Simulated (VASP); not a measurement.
# SrO (Fm-3m) in VASP: further runs

SrO is run at these levels: LDA; tasks: single point.

Program: VASP 6.6.1. These are calculated values, not measurements. Logs are shortened: lines on timing, memory, paths and dates and some standing lists are left out, and cuts for length are marked.

### Step 1. The cell of the first run

It takes space group Fm-3m (No. 225, cubic). Conventional cell: a = 5.014 Å, b = 5.014 Å, c = 5.014 Å, α = 90.00°, β = 90.00°, γ = 90.00°. Sr (site symmetry m-3m) has 6 O at 2.51 Å within 3.3 Å. Within 3.3 Å of O (site symmetry m-3m) lie 6 Sr at 2.51 Å.

### Step 2. Single point, LDA

INCAR reads:

```
SYSTEM = SrO
  PREC = Accurate
  ENCUT = 600
  EDIFF = 1E-6
  ISMEAR = 0
  SIGMA = 0.01
  LREAL = .False.
  LASPH = .True.
  NELM = 120
  ALGO = Normal
  ISIF = 2
  LWAVE = .False.
  LCHARG = .False.
  GGA = CA
  NBANDS = 15
  GGA_COMPAT = .False.
```

KPOINTS reads:

```
regular mesh
0
Gamma
  8 8 8
  0 0 0
```

POSCAR reads:

```
SrO
1.0
    0.0000000000      2.5068614290      2.5068614290
    2.5068614290      0.0000000000      2.5068614290
    2.5068614290      2.5068614290      0.0000000000
Sr O
1 1
Direct
    0.0000000000      0.0000000000      0.0000000000
    0.5000000000      0.5000000000      0.5000000000
```

Potentials or basis: VASP PAW LDA potentials, release 64 (Sr_sv, O).

Run with:

```
> cat potpaw_LDA.64/Sr_sv/POTCAR potpaw_LDA.64/O/POTCAR > POTCAR
> mpirun -np 1 vasp_std > vasp.out
```

OUTCAR:

```text
SYSTEM = SrO
   PREC = Accurate
   ENCUT = 600
   EDIFF = 1E-6
   ISMEAR = 0
   LREAL = .False.
   LASPH = .True.
   NELM = 120
   ISIF = 2
   GGA = CA

 ion  position               nearest neighbor table
   1  0.000  0.000  0.000-   2 2.51   2 2.51   2 2.51   2 2.51   2 2.51   2 2.51
   2  0.500  0.500  0.500-   1 2.51   1 2.51   1 2.51   1 2.51   1 2.51   1 2.51

  LATTYP: Found a face centered cubic cell.
 ALAT       =     5.0137228580

  Lattice vectors:

 A1 = (   0.0000000000,   2.5068614290,   2.5068614290)
 A2 = (   2.5068614290,   0.0000000000,   2.5068614290)
 A3 = (   2.5068614290,   2.5068614290,   0.0000000000)

Analysis of symmetry for initial positions (statically):
=====================================================================
 Subroutine PRICEL returns:
 Original cell was already a primitive cell.

 Routine SETGRP: Setting up the symmetry group for a
 face centered cubic supercell.

 Subroutine GETGRP returns: Found 48 space group operations
 (whereof 48 operations were pure point group operations)
 out of a pool of 48 trial point group operations.

The static configuration has the point symmetry O_h .

Analysis of symmetry for dynamics (positions and initial velocities):
=====================================================================
 Subroutine PRICEL returns:
 Original cell was already a primitive cell.

 Routine SETGRP: Setting up the symmetry group for a
 face centered cubic supercell.

 Subroutine GETGRP returns: Found 48 space group operations
 (whereof 48 operations were pure point group operations)
 out of a pool of 48 trial point group operations.

The dynamic configuration has the point symmetry O_h .

 Subroutine INISYM returns: Found 48 space group operations
 (whereof 48 operations are pure point group operations),
 and found     1 'primitive' translations

----------------------------------------------------------------------------------------

                                     Primitive cell

  volume of cell :      31.5080

  direct lattice vectors                    reciprocal lattice vectors
     0.000000000  2.506861429  2.506861429    -0.199452588  0.199452588  0.199452588
     2.506861429  0.000000000  2.506861429     0.199452588 -0.199452588  0.199452588
     2.506861429  2.506861429  0.000000000     0.199452588  0.199452588 -0.199452588

  length of vectors
     3.545237432  3.545237432  3.545237432     0.345462016  0.345462016  0.345462016

  position of ions in fractional coordinates (direct lattice)
     0.000000000  0.000000000  0.000000000
     0.500000000  0.500000000  0.500000000

  ion indices of the primitive-cell ions
   primitive index   ion index
                 1           1
                 2           2

----------------------------------------------------------------------------------------

 KPOINTS: regular mesh

Automatic generation of k-mesh.
 Grid dimensions read from file:
 generate k-points for:    8    8    8

 Generating k-lattice:

  Cartesian coordinates                     Fractional coordinates (reciprocal lattice)
    -0.024931574  0.024931574  0.024931574     0.125000000  0.000000000  0.000000000
     0.024931574 -0.024931574  0.024931574     0.000000000  0.125000000  0.000000000
     0.024931574  0.024931574 -0.024931574     0.000000000  0.000000000  0.125000000

  Length of vectors
     0.043182752  0.043182752  0.043182752

  Shift w.r.t. Gamma in fractional coordinates (k-lattice)
     0.000000000  0.000000000  0.000000000

 Subroutine IBZKPT returns following result:
 ===========================================

 Found     29 irreducible k-points:

 Following reciprocal coordinates:
            Coordinates               Weight
  0.000000  0.000000  0.000000      1.000000
  0.125000  0.000000  0.000000      8.000000
  0.250000  0.000000  0.000000      8.000000
  0.375000  0.000000  0.000000      8.000000
  0.500000  0.000000  0.000000      4.000000
  0.125000  0.125000  0.000000      6.000000
[... 16 lines left out ...]
  0.500000  0.250000  0.125000     48.000000
 -0.375000  0.250000  0.125000     24.000000
 [... further k-points ...]
   k-points           NKPTS =     29   k-points in BZ     NKDIM =     29   number of bands    NBANDS=     15
   number of dos      NEDOS =    301   number of ions     NIONS =      2
   total plane-waves  NPLWV =  21952
   dimension x,y,z NGX =    28 NGY =   28 NGZ =   28
   dimension x,y,z NGXF=    56 NGYF=   56 NGZF=   56
   ions per type =               1   1
   NGX,Y,Z   is equivalent  to a cutoff of  13.13, 13.13, 13.13 a.u.
   NGXF,Y,Z  is equivalent  to a cutoff of  26.26, 26.26, 26.26 a.u.
 SYSTEM =  SrO
   PREC   = accura    normal or accurate (medium, high low for compatibility)
   ISTART =      0    job   : 0-new  1-cont  2-samecut
   ICHARG =      2    charge: 1-file 2-atom 10-const
   ISPIN  =      1    spin polarized calculation?
   LNONCOLLINEAR =      F non collinear calculations
   LSORBIT =      F    spin-orbit coupling
   LASPH  =      T    aspherical Exc in radial PAW
   ENCUT  =  600.0 eV  44.10 Ry    6.64 a.u.   7.08  7.08  7.08*2*pi/ulx,y,z
   NELM   =    120;   NELMIN=  2; NELMDL= -5     # of ELM steps
   EDIFF  = 0.1E-05   stopping-criterion for ELM
   LREAL  =      F    real-space projection
[... 7 lines left out ...]
   TEBEG  =    0.0;   TEEND  =   0.0 temperature during run
   PSTRESS=    0.0 pullay stress
   NELECT =      16.0000    total number of electrons
   NUPDOWN=      -1.0000    fix difference up-down
   EMIN   =  10.00;   EMAX   =-10.00  energy-range for DOS
   EFERMI =   0.00;   METHOD = LEGACY
   ISMEAR =     0;   SIGMA  =   0.01  broadening in eV -4-tet -1-fermi 0-gaus
   EFERMI_NEDOS =   21; number of points for ismear=-14 and -15
   IALGO  =     38    algorithm
   IMIX   =      4    mixing-type and parameters
     AMIX     =   0.40;   BMIX     =  1.00
     AMIX_MAG =   1.60;   BMIX_MAG =  1.00
  volume/ion in A,a.u.               =      15.75       106.31
  Fermi-wavevector in a.u.,A,eV,Ry     =   1.306094  2.468160 23.209934  1.705882
  Thomas-Fermi vector in A             =   2.436919
   LORBIT       =      0    0 simple, 1 ext, 2 COOP (PROOUT), +10 PAW based schemes
   GGA     = CA    functional components
   LHFCALC =     F    Hartree Fock is set to
   AEXX    =    0.0000 exact exchange contribution
   IVDW    =     0    specifies the selected vdW correction
   LEPSILON=     F    determine dielectric tensor
   LRPA    =     F    only Hartree local field effects (RPA)
 non-spin polarized calculation
 Gauss-broadening in eV      SIGMA  =   0.01
  energy-cutoff  :      600.00
  volume of cell :       31.51
 maximum number of plane-waves:      1067
   NGX = 15   NGY = 15   NGZ = 15

 number of electron      15.9999999 magnetization

 Free energy of the ion-electron system (eV)
  ---------------------------------------------------
  ext. energy  EPLUGINS =         0.00000000
  ---------------------------------------------------
  free energy    TOTEN  =       -13.37289413 eV

  energy without entropy =      -13.37289413  energy(sigma->0) =      -13.37289413

 E-fermi :   1.8107     XC(G=0): -10.8879

 val. band max:        1.7286303073   @ k =   0.0000   0.0000   0.0000
 cond. band min:       4.7575457568   @ k =   0.5000   0.5000   0.0000
 fundamental gap:      3.0289154495
 Fermi energy:         1.8107231006

 k-point     1 :       0.0000    0.0000    0.0000
  band No.  band energies     occupation
      1     -30.1166      2.00000
      2     -13.1276      2.00000
      3     -11.7481      2.00000
      4     -11.7481      2.00000
      5     -11.7481      2.00000
      6       1.7286      2.00000
      7       1.7286      2.00000
      8       1.7286      2.00000
      9       6.0906      0.00000
     10       7.9855      0.00000
     11       7.9855      0.00000
     12       7.9855      0.00000
     13      10.3902      0.00000
     14      10.3902      0.00000
     15      14.5123      0.00000

 k-point     2 :       0.1250    0.0000    0.0000
  band No.  band energies     occupation
      1     -30.0877      2.00000
      2     -13.5444      2.00000
      3     -11.7632      2.00000
      4     -11.7632      2.00000
      5     -11.3973      2.00000
      6       1.2362      2.00000
      7       1.4962      2.00000
      8       1.4962      2.00000
      9       6.8259      0.00000
     10       7.8221      0.00000
     11       8.3241      0.00000
     12       8.3241      0.00000
     13      10.8593      0.00000
     14      10.8593      0.00000
     15      15.6199      0.00000

 k-point     3 :       0.2500    0.0000    0.0000
  band No.  band energies     occupation
      1     -30.0168      2.00000
      2     -14.2188      2.00000
      3     -11.7989      2.00000
      4     -11.7989      2.00000
      5     -10.8829      2.00000
      6       0.3269      2.00000
      7       1.0002      2.00000
      8       1.0002      2.00000
      9       7.8032      0.00000
     10       8.4122      0.00000
     11       9.2485      0.00000
     12       9.2485      0.00000
     13      12.0195      0.00000
     14      12.0195      0.00000
     15      17.9123      0.00000
[... 343 lines left out ...]
 k-point    23 :       0.5000    0.2500    0.1250
  band No.  band energies     occupation
      1     -29.9079      2.00000
      2     -14.4639      2.00000
      3     -12.2368      2.00000
      4     -11.9790      2.00000
      5     -10.8704      2.00000
      6       0.0628      2.00000
      7       0.6718      2.00000
      8       1.2027      2.00000
      9       7.3115      0.00000
     10       9.2550      0.00000
     11      11.1460      0.00000
     12      11.1822      0.00000
     13      13.4620      0.00000
     14      14.4716      0.00000
     15      16.7336      0.00000

 k-point    24 :      -0.3750    0.2500    0.1250
  band No.  band energies     occupation
      1     -29.8838      2.00000
      2     -14.5478      2.00000
      3     -12.2663      2.00000
      4     -12.0540      2.00000
      5     -10.8390      2.00000
      6       0.0107      2.00000
      7       0.7812      2.00000
      8       0.8994      2.00000
      9       8.2494      0.00000
     10       8.6271      0.00000
     11      11.6500      0.00000
     12      11.6689      0.00000
     13      14.0563      0.00000
     14      15.3876      0.00000
     15      15.8126      0.00000

 [... further k-points ...]
[... 5 lines left out ...]
  --------------------------------------------------------------------------------------
  -------------------------------------------------------------------------------------
  Total        0.8289713      0.8289713      0.8289713     -0.0000000      0.0000000      0.0000000
  in kB       42.1530594     42.1530594     42.1530594     -0.0000000      0.0000000      0.0000000
  external PRESSURE =      42.1530594 kB  Pullay stress =       0.0000000 kB

 VOLUME and BASIS-vectors are now :
 -----------------------------------------------------------------------------
  energy-cutoff  :      600.00
  volume of cell :       31.51
      direct lattice vectors                 reciprocal lattice vectors
     0.000000000  2.506861429  2.506861429    -0.199452588  0.199452588  0.199452588
     2.506861429  0.000000000  2.506861429     0.199452588 -0.199452588  0.199452588
     2.506861429  2.506861429  0.000000000     0.199452588  0.199452588 -0.199452588

 POSITION                                       TOTAL-FORCE (eV/Angst)
 -----------------------------------------------------------------------------------
      0.00000      0.00000      0.00000        -0.000000     -0.000000     -0.000000
      2.50686      2.50686      2.50686         0.000000      0.000000      0.000000
 -----------------------------------------------------------------------------------
    total drift:                                0.000000      0.000000      0.000000

  FREE ENERGIE OF THE ION-ELECTRON SYSTEM (eV)
  ---------------------------------------------------
  free  energy   TOTEN  =       -13.3728941262 eV

  energy  without entropy=      -13.3728941262  energy(sigma->0) =      -13.37289413
```

Wall time 13 s (1 thread of Intel Xeon 8481C, shared host); peak memory 0.15 GiB.

What came out:

```yaml
Free_energy: -13.3729 eV
Pressure: 4.2 GPa
Band_gap_on_the_k_mesh: 3.03 eV (least direct gap 3.05 eV)
```

Levels at points of the mesh, in eV from the valence-band top:
| k point | band 5 | band 6 | band 7 | band 8 | band 9 | band 10 | band 11 | band 12 |
| --- | --- | --- | --- | --- | --- | --- | --- | --- |
| (0.00, 0.00, 0.00) | -13.48 | 0.00 | 0.00 | 0.00 | 4.36 | 6.26 | 6.26 | 6.26 |
| (0.50, 0.00, 0.00) | -12.14 | -2.40 | -1.32 | -1.32 | 6.77 | 8.88 | 9.24 | 9.24 |
| (0.50, 0.50, 0.00) | -13.96 | -0.27 | -0.02 | -0.02 | 3.03 | 8.36 | 10.69 | 10.86 |

Caveat: the cell stands under pressure. A k mesh can miss the band edges.

[end of part 1 of 2]
